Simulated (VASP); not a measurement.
Input of a VASP 6.6.1 run:

File INCAR:

```
PREC = Accurate
ENCUT = 600
EDIFF = 1E-6
ISMEAR = 0
SIGMA = 0.05
LREAL = F
LASPH = T
NELM = 200
ALGO = Normal
ISIF = 2
LWAVE = F
LCHARG = F
LMAXMIX = 6
LDAU = T
LDAUTYPE = 2
LDAUL = 3 -1
LDAUU = 4 0
LDAUJ = 0 0
LDAUPRINT = 1
GGA = CA
NBANDS = 21
GGA_COMPAT = F
```

File KPOINTS:

```
Automatic mesh
0
Gamma
  7 7 7
```

The input POSCAR:

```
ErO
1.0
    2.7442915000      0.0000000000      0.0000000000
    0.0000000000      2.7442915000      0.0000000000
    0.0000000000      0.0000000000      2.7442915000
Er O
1 1
Direct
    0.0000000000      0.0000000000      0.0000000000
    0.5000000000      0.5000000000      0.5000000000
```

Potentials or basis: VASP PAW PBE potentials, release 64 (Er, O).

Command:

```console
$ cat potpaw_PBE.64/Er/POTCAR potpaw_PBE.64/O/POTCAR > POTCAR
$ mpirun -np 1 vasp_std > vasp.out
```

(1) What does it give for the pressure?

(2) Estimate the band gap on the k mesh.

Answers

(1) 34.3 GPa.

(2) zero (bands 14 and 15 overlap by 0.07 eV).

Caveat: the cell stands under pressure; the PAW data sets were made with another functional, which shifts forces and pressure a little; spin-orbit coupling is left out, which moves the levels of the heavy elements; the run has no spin polarisation; U without spin polarisation on a metal has little footing.

Cost: the LDA+U single point behind this (2 atoms in its input) took 19 s of wall time on one MPI rank of Intel Xeon 8481C. The host was shared with other jobs, which can slow a run.
